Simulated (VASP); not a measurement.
# Ca (Fm-3m) in VASP: a series of runs

The runs below take Ca through single point, with PBE.

Program: VASP 6.6.1. These are calculated values, not measurements. Logs are shortened: lines on timing, memory, paths and dates and some standing lists are left out, and cuts for length are marked.

### 1 The cell of the first run

The structure is cubic, space group Fm-3m (No. 225). Conventional cell: a = 4.979 Å, b = 4.979 Å, c = 4.979 Å, α = 90.00°, β = 90.00°, γ = 90.00°. Ca (site symmetry m-3m) has 12 Ca at 3.52 Å within 4.6 Å.

### 2 Single point, PBE (Mg replaced by Ca, lengths x 1.149, strained)

File INCAR:

```
PREC     = Accurate       # precision mode
ENCUT    = 500            # plane-wave cutoff, eV
EDIFF    = 1E-6           # SCF threshold, eV
ISMEAR   = 0              # smearing method
SIGMA    = 0.1            # smearing width, eV
LREAL    = F              # projectors in reciprocal space
LASPH    = T              # aspherical terms in the spheres
NELM     = 120            # most SCF steps
ALGO     = Normal         # electronic algorithm
ISIF     = 2              # what is computed and relaxed
LWAVE    = F              # write WAVECAR
LCHARG   = T              # write CHGCAR
GGA      = PE             # functional
LELF     = T              # ELF
LVHAR    = T            
NBANDS   = 11             # bands
GGA_COMPAT= F
```

File KPOINTS:

```
Automatic mesh
0
Gamma
  6 6 6
```

File POSCAR:

```
Ca
1.0
    0.0000000000      2.4894968356      2.4894968356
    2.4894968356      0.0000000000      2.4894968356
    2.4894968356      2.4894968356      0.0000000000
Ca
1
Direct
    0.0000000000      0.0000000000      0.0000000000
```

Potentials or basis: VASP PAW PBE potentials, release 64 (Ca_sv).

Run with:

```
$ cat potpaw_PBE.64/Ca_sv/POTCAR > POTCAR
$ mpirun -np 1 vasp_std > vasp.out
```

OUTCAR:

```text
PREC = Accurate
   ENCUT = 500
   EDIFF = 1E-6
   ISMEAR = 0
   LREAL = F
   LASPH = T
   NELM = 120
   ISIF = 2
   GGA = PE

 ion  position               nearest neighbor table
   1  0.000  0.000  0.000-

  LATTYP: Found a face centered cubic cell.
 ALAT       =     4.9789936712

  Lattice vectors:

 A1 = (   0.0000000000,   2.4894968356,   2.4894968356)
 A2 = (   2.4894968356,   0.0000000000,   2.4894968356)
 A3 = (   2.4894968356,   2.4894968356,   0.0000000000)

Analysis of symmetry for initial positions (statically):
=====================================================================
 Subroutine PRICEL returns:
 Original cell was already a primitive cell.

 Routine SETGRP: Setting up the symmetry group for a
 face centered cubic supercell.

 Subroutine GETGRP returns: Found 48 space group operations
 (whereof 48 operations were pure point group operations)
 out of a pool of 48 trial point group operations.

The static configuration has the point symmetry O_h .

Analysis of symmetry for dynamics (positions and initial velocities):
=====================================================================
 Subroutine PRICEL returns:
 Original cell was already a primitive cell.

 Routine SETGRP: Setting up the symmetry group for a
 face centered cubic supercell.

 Subroutine GETGRP returns: Found 48 space group operations
 (whereof 48 operations were pure point group operations)
 out of a pool of 48 trial point group operations.

The dynamic configuration has the point symmetry O_h .

 Subroutine INISYM returns: Found 48 space group operations
 (whereof 48 operations are pure point group operations),
 and found     1 'primitive' translations

----------------------------------------------------------------------------------------

                                     Primitive cell

  volume of cell :      30.8578

  direct lattice vectors                    reciprocal lattice vectors
     0.000000000  2.489496836  2.489496836    -0.200843798  0.200843798  0.200843798
     2.489496836  0.000000000  2.489496836     0.200843798 -0.200843798  0.200843798
     2.489496836  2.489496836  0.000000000     0.200843798  0.200843798 -0.200843798

  length of vectors
     3.520680188  3.520680188  3.520680188     0.347871663  0.347871663  0.347871663

  position of ions in fractional coordinates (direct lattice)
     0.000000000  0.000000000  0.000000000

  ion indices of the primitive-cell ions
   primitive index   ion index
                 1           1

----------------------------------------------------------------------------------------

 KPOINTS: Automatic mesh

Automatic generation of k-mesh.
 Grid dimensions read from file:
 generate k-points for:    6    6    6

 Generating k-lattice:

  Cartesian coordinates                     Fractional coordinates (reciprocal lattice)
    -0.033473966  0.033473966  0.033473966     0.166666667  0.000000000  0.000000000
     0.033473966 -0.033473966  0.033473966     0.000000000  0.166666667  0.000000000
     0.033473966  0.033473966 -0.033473966     0.000000000  0.000000000  0.166666667

  Length of vectors
     0.057978610  0.057978610  0.057978610

  Shift w.r.t. Gamma in fractional coordinates (k-lattice)
     0.000000000  0.000000000  0.000000000

 Subroutine IBZKPT returns following result:
 ===========================================

 Found     16 irreducible k-points:

 Following reciprocal coordinates:
            Coordinates               Weight
  0.000000  0.000000  0.000000      1.000000
  0.166667  0.000000  0.000000      8.000000
  0.333333  0.000000  0.000000      8.000000
  0.500000  0.000000  0.000000      4.000000
  0.166667  0.166667  0.000000      6.000000
  0.333333  0.166667  0.000000     24.000000
[... 8 lines left out ...]
 -0.333333  0.333333  0.166667     24.000000
 -0.333333  0.500000  0.166667     12.000000
   k-points           NKPTS =     16   k-points in BZ     NKDIM =     16   number of bands    NBANDS=     11
   number of dos      NEDOS =    301   number of ions     NIONS =      1
   total plane-waves  NPLWV =  21952
   dimension x,y,z NGX =    28 NGY =   28 NGZ =   28
   dimension x,y,z NGXF=    56 NGYF=   56 NGZF=   56
   ions per type =               1
   NGX,Y,Z   is equivalent  to a cutoff of  13.22, 13.22, 13.22 a.u.
   NGXF,Y,Z  is equivalent  to a cutoff of  26.44, 26.44, 26.44 a.u.
 SYSTEM =  unknown system
   PREC   = accura    normal or accurate (medium, high low for compatibility)
   ISTART =      0    job   : 0-new  1-cont  2-samecut
   ICHARG =      2    charge: 1-file 2-atom 10-const
   ISPIN  =      1    spin polarized calculation?
   LNONCOLLINEAR =      F non collinear calculations
   LSORBIT =      F    spin-orbit coupling
   LASPH  =      T    aspherical Exc in radial PAW
   ENCUT  =  500.0 eV  36.75 Ry    6.06 a.u.   6.42  6.42  6.42*2*pi/ulx,y,z
   NELM   =    120;   NELMIN=  2; NELMDL= -5     # of ELM steps
   EDIFF  = 0.1E-05   stopping-criterion for ELM
   LREAL  =      F    real-space projection
   EDIFFG = 0.1E-04   stopping-criterion for IOM
   NSW    =      0    number of steps for IOM
   IBRION =     -1    ionic relax: 0-MD 1-quasi-New 2-CG
   NFREE  =      0    steps in history (QN), initial steepest desc. (CG)
   ISIF   =      2    stress and relaxation
   ISYM   =      2    0-nonsym 1-usesym 2-fastsym
   POTIM  = 0.5000    time-step for ionic-motion
   TEBEG  =    0.0;   TEEND  =   0.0 temperature during run
   PSTRESS=    0.0 pullay stress
   NELECT =      10.0000    total number of electrons
   NUPDOWN=      -1.0000    fix difference up-down
   EMIN   =  10.00;   EMAX   =-10.00  energy-range for DOS
   EFERMI =   0.00;   METHOD = LEGACY
   ISMEAR =     0;   SIGMA  =   0.10  broadening in eV -4-tet -1-fermi 0-gaus
   EFERMI_NEDOS =   21; number of points for ismear=-14 and -15
   IALGO  =     38    algorithm
   IMIX   =      4    mixing-type and parameters
     AMIX     =   0.40;   BMIX     =  1.00
     AMIX_MAG =   1.60;   BMIX_MAG =  1.00
  volume/ion in A,a.u.               =      30.86       208.24
  Fermi-wavevector in a.u.,A,eV,Ry     =   1.124484  2.124967 17.204079  1.264464
  Thomas-Fermi vector in A             =   2.261156
   LORBIT       =      0    0 simple, 1 ext, 2 COOP (PROOUT), +10 PAW based schemes
   GGA     = PE    functional components
   LHFCALC =     F    Hartree Fock is set to
   AEXX    =    0.0000 exact exchange contribution
   IVDW    =     0    specifies the selected vdW correction
   LEPSILON=     F    determine dielectric tensor
   LRPA    =     F    only Hartree local field effects (RPA)
 non-spin polarized calculation
 Gauss-broadening in eV      SIGMA  =   0.10
  energy-cutoff  :      500.00
  volume of cell :       30.86
 maximum number of plane-waves:       797
 NGX is ok and might be reduce to    28
   NGX = 13   NGY = 13   NGZ = 13

 number of electron      10.0000000 magnetization

 number of electron       9.9999999 magnetization

 Free energy of the ion-electron system (eV)
  ---------------------------------------------------
  ext. energy  EPLUGINS =         0.00000000
  ---------------------------------------------------
  free energy    TOTEN  =        -1.66233123 eV

  energy without entropy =       -1.65790135  energy(sigma->0) =       -1.66011629

 E-fermi :   3.4816     XC(G=0):  -8.7689

 val. band max:        3.3780623408   @ k =  -0.3333   0.3333   0.1667
 cond. band min:       3.5881745236   @ k =  -0.3333   0.3333   0.1667
 fundamental gap:      0.2101121829
 Fermi energy:         3.4815888907

 k-point     1 :       0.0000    0.0000    0.0000
  band No.  band energies     occupation
      1     -37.9776      2.00000
      2     -18.8021      2.00000
      3     -18.8021      2.00000
      4     -18.8021      2.00000
      5      -1.1601      2.00000
      6       6.0973      0.00000
      7       6.0973      0.00000
      8       6.0973      0.00000
      9       7.6234      0.00000
     10       7.6234      0.00000
     11      13.9587      0.00000

 k-point     2 :       0.1667    0.0000    0.0000
  band No.  band energies     occupation
      1     -37.9637      2.00000
      2     -18.9089      2.00000
      3     -18.8155      2.00000
      4     -18.8155      2.00000
      5      -0.5491      2.00000
      6       5.4852      0.00000
      7       6.2853      0.00000
      8       6.2853      0.00000
      9       7.4812      0.00000
     10       7.4812      0.00000
     11      14.3589      0.00000

 k-point     3 :       0.3333    0.0000    0.0000
  band No.  band energies     occupation
      1     -37.9357      2.00000
      2     -19.1155      2.00000
      3     -18.8418      2.00000
      4     -18.8418      2.00000
      5       0.9884      2.00000
      6       4.4081      0.00000
      7       6.1262      0.00000
      8       6.1262      0.00000
      9       8.0251      0.00000
     10       8.0251      0.00000
     11      11.8315      0.00000

 k-point     4 :       0.5000    0.0000    0.0000
  band No.  band energies     occupation
      1     -37.9217      2.00000
      2     -19.2157      2.00000
      3     -18.8550      2.00000
      4     -18.8550      2.00000
      5       2.2316      2.00000
      6       3.6374      0.02756
      7       5.9195      0.00000
      8       5.9195      0.00000
      9       8.6179      0.00000
     10       8.6179      0.00000
     11      10.6542      0.00000
[... 127 lines left out ...]
 k-point    14 :       0.5000    0.3333    0.1667
  band No.  band energies     occupation
      1     -37.9173      2.00000
      2     -19.1092      2.00000
      3     -18.9660      2.00000
      4     -18.8906      2.00000
      5       2.1393      2.00000
      6       4.2439      0.00000
      7       4.8264      0.00000
      8       7.0233      0.00000
      9       7.7638      0.00000
     10       9.0633      0.00000
     11      11.9495      0.00000

 k-point    15 :      -0.3333    0.3333    0.1667
  band No.  band energies     occupation
      1     -37.9080      2.00000
      2     -19.1202      2.00000
      3     -19.0159      2.00000
      4     -18.9135      2.00000
      5       3.3781      1.85683
      6       3.5882      0.13172
      7       4.6308      0.00000
      8       6.7918      0.00000
      9       8.3996      0.00000
     10       9.7151      0.00000
     11      10.1712      0.00000

 k-point    16 :      -0.3333    0.5000    0.1667
  band No.  band energies     occupation
      1     -37.9034      2.00000
      2     -19.1281      2.00000
      3     -19.0079      2.00000
      4     -18.9514      2.00000
      5       3.0778      2.00000
      6       3.9399      0.00000
      7       4.6312      0.00000
      8       7.1920      0.00000
      9       8.8909      0.00000
     10       9.7043      0.00000
     11      10.9193      0.00000

------------------------ aborting loop because EDIFF is reached ----------------------------------------

  FORCE on cell =-STRESS in cart. coord.  units (eV):
  Direction    XX          YY          ZZ          XY          YZ          ZX
  --------------------------------------------------------------------------------------
  -------------------------------------------------------------------------------------
  Total        1.6908231      1.6908231      1.6908231     -0.0000000      0.0000000     -0.0000000
  in kB       87.7897948     87.7897948     87.7897948     -0.0000000      0.0000000     -0.0000000
  external PRESSURE =      87.7897948 kB  Pullay stress =       0.0000000 kB

 VOLUME and BASIS-vectors are now :
 -----------------------------------------------------------------------------
  energy-cutoff  :      500.00
  volume of cell :       30.86
      direct lattice vectors                 reciprocal lattice vectors
     0.000000000  2.489496836  2.489496836    -0.200843798  0.200843798  0.200843798
     2.489496836  0.000000000  2.489496836     0.200843798 -0.200843798  0.200843798
     2.489496836  2.489496836  0.000000000     0.200843798  0.200843798 -0.200843798

 POSITION                                       TOTAL-FORCE (eV/Angst)
 -----------------------------------------------------------------------------------
      0.00000      0.00000      0.00000         0.000000      0.000000      0.000000
 -----------------------------------------------------------------------------------
    total drift:                               -0.000000     -0.000000     -0.000000

  FREE ENERGIE OF THE ION-ELECTRON SYSTEM (eV)
  ---------------------------------------------------
  free  energy   TOTEN  =        -1.6623312325 eV

  energy  without entropy=       -1.6579013453  energy(sigma->0) =       -1.66011629
```

It took 6.9 s on 1 thread of Intel Xeon 8259CL, shared host; peak memory 0.15 GiB.

The run converged, but its numbers aren't listed here, since they failed a check.

Caveat: the k points lie up to 0.36 Å⁻¹ apart; the cell differs from its parent crystal (Mg replaced by Ca, lengths x 1.149, strained); the mesh shows a gap though the element is a metal.

### 3 Single point, PBE (Mg replaced by Ca, lengths x 1.149, strained)

File INCAR:

```
SYSTEM = Ca
ALGO = Normal
EDIFF = 1E-6
ENCUT = 500
GGA = PE
GGA_COMPAT = .False.
ISIF = 2
ISMEAR = 0
LASPH = .True.
LCHARG = .False.
LREAL = .False.
LWAVE = .False.
NBANDS = 11
NELM = 120
PREC = Accurate
SIGMA = 0.1
```

File KPOINTS:

```
k-points
0
Gamma
  6 6 6
  0 0 0
```

File POSCAR:

```
Ca
1.0
    0.0000000000      2.6156116078      2.6156116078
    2.6156116078      0.0000000000      2.6156116078
    2.6156116078      2.6156116078      0.0000000000
Ca
1
Direct
    0.0000000000      0.0000000000      0.0000000000
```

Potentials or basis: VASP PAW PBE potentials, release 64 (Ca_sv).

Run with:

```
$ cat potpaw_PBE.64/Ca_sv/POTCAR > POTCAR
$ mpirun -np 1 vasp_std > vasp.out
```

OUTCAR:

```text
SYSTEM = Ca
   EDIFF = 1E-6
   ENCUT = 500
   GGA = PE
   ISIF = 2
   ISMEAR = 0
   LASPH = .True.
   LREAL = .False.
   NELM = 120
   PREC = Accurate

 ion  position               nearest neighbor table
   1  0.000  0.000  0.000-

  LATTYP: Found a face centered cubic cell.
 ALAT       =     5.2312232156

  Lattice vectors:

 A1 = (   0.0000000000,   2.6156116078,   2.6156116078)
 A2 = (   2.6156116078,   0.0000000000,   2.6156116078)
 A3 = (   2.6156116078,   2.6156116078,   0.0000000000)

Analysis of symmetry for initial positions (statically):
=====================================================================
 Subroutine PRICEL returns:
 Original cell was already a primitive cell.

 Routine SETGRP: Setting up the symmetry group for a
 face centered cubic supercell.

 Subroutine GETGRP returns: Found 48 space group operations
 (whereof 48 operations were pure point group operations)
 out of a pool of 48 trial point group operations.

The static configuration has the point symmetry O_h .

Analysis of symmetry for dynamics (positions and initial velocities):
[... 156 lines left out ...]

 k-point     1 :       0.0000    0.0000    0.0000
  band No.  band energies     occupation
      1     -38.9888      2.00000
      2     -19.8736      2.00000
      3     -19.8736      2.00000
      4     -19.8736      2.00000
      5      -1.6468      2.00000
      6       5.2111      0.00000
      7       5.2111      0.00000
      8       5.2111      0.00000
      9       6.5039      0.00000
     10       6.5039      0.00000
     11      12.5254      0.00000
[... 197 lines left out ...]
 k-point    16 :      -0.3333    0.5000    0.1667
  band No.  band energies     occupation
      1     -38.9501      2.00000
      2     -20.0721      2.00000
      3     -19.9996      2.00000
      4     -19.9652      2.00000
      5       2.5166      1.99615
      6       3.2637      0.00000
      7       3.6742      0.00000
      8       6.0700      0.00000
      9       7.5688      0.00000
     10       8.1999      0.00000
     11       9.0903      0.00000

------------------------ aborting loop because EDIFF is reached ----------------------------------------

  FORCE on cell =-STRESS in cart. coord.  units (eV):
  Direction    XX          YY          ZZ          XY          YZ          ZX
  --------------------------------------------------------------------------------------
  -------------------------------------------------------------------------------------
  Total        0.8063257      0.8063257      0.8063257     -0.0000000     -0.0000000     -0.0000000
  in kB       36.0970194     36.0970194     36.0970194     -0.0000000     -0.0000000     -0.0000000
  external PRESSURE =      36.0970194 kB  Pullay stress =       0.0000000 kB

 VOLUME and BASIS-vectors are now :
 -----------------------------------------------------------------------------
  energy-cutoff  :      500.00
  volume of cell :       35.79
      direct lattice vectors                 reciprocal lattice vectors
     0.000000000  2.615611608  2.615611608    -0.191159880  0.191159880  0.191159880
     2.615611608  0.000000000  2.615611608     0.191159880 -0.191159880  0.191159880
     2.615611608  2.615611608  0.000000000     0.191159880  0.191159880 -0.191159880

 POSITION                                       TOTAL-FORCE (eV/Angst)
 -----------------------------------------------------------------------------------
      0.00000      0.00000      0.00000         0.000000      0.000000      0.000000
 -----------------------------------------------------------------------------------
    total drift:                               -0.000000     -0.000000     -0.000000

  FREE ENERGIE OF THE ION-ELECTRON SYSTEM (eV)
  ---------------------------------------------------
  free  energy   TOTEN  =        -1.8470841359 eV

  energy  without entropy=       -1.8387169320  energy(sigma->0) =       -1.84290053
```

It took 6.2 s on 1 thread of Intel Xeon 8259CL, shared host; peak memory 0.15 GiB.

Results:

* Free energy: -1.8471 eV
* Pressure: 3.6 GPa

Caveat: the cell differs from its parent crystal (Mg replaced by Ca, lengths x 1.149, strained); the cell stands under pressure.

### 4 Single point, PBE (Mg replaced by Ca, lengths x 1.149, strained)

File INCAR:

```
SYSTEM = Ca
ALGO = Normal ; EDIFF = 1E-6
ENCUT = 500 ; GGA = PE
GGA_COMPAT = .FALSE. ; ISIF = 2
ISMEAR = 0 ; LASPH = .TRUE.
LCHARG = .TRUE. ; LELF = .TRUE.
LREAL = .FALSE. ; LVHAR = .TRUE.
LWAVE = .FALSE. ; NBANDS = 11
NELM = 120 ; PREC = Accurate
SIGMA = 0.01
```

File KPOINTS:

```
k-points
0
G
  12 12 12
  0 0 0
```

File POSCAR:

```
Ca
1.0
    0.0000000000      2.4894968356      2.4894968356
    2.4894968356      0.0000000000      2.4894968356
    2.4894968356      2.4894968356      0.0000000000
Ca
1
Direct
    0.0000000000      0.0000000000      0.0000000000
```

Run with:

```
$ cat potpaw_PBE.64/Ca_sv/POTCAR > POTCAR
$ mpirun -np 1 vasp_std > vasp.out
```

Wall time 20 s (1 thread of Intel Xeon 8259CL, shared host); peak memory 0.17 GiB.

Results (log left out):

| Quantity | Value |
| --- | --- |
| Free energy | -1.6782 eV |
| Pressure | 8.7 GPa |

Levels at points of the mesh, in eV from the Fermi level:
| k point | band 1 | band 2 | band 3 | band 4 | band 5 | band 6 | band 7 | band 8 | band 9 | band 10 |
| --- | --- | --- | --- | --- | --- | --- | --- | --- | --- | --- |
| (0.00, 0.00, 0.00) | -41.35 | -22.18 | -22.18 | -22.18 | -4.55 | 2.72 | 2.72 | 2.72 | 4.25 | 4.25 |
| (0.50, 0.00, 0.00) | -41.30 | -22.59 | -22.23 | -22.23 | -1.15 | 0.25 | 2.54 | 2.54 | 5.24 | 5.24 |
| (0.50, 0.50, 0.00) | -41.28 | -22.56 | -22.32 | -22.32 | -0.87 | 0.30 | 1.77 | 5.24 | 5.51 | 5.51 |

Caveat: the cell differs from its parent crystal (Mg replaced by Ca, lengths x 1.149, strained); the cell stands under pressure.
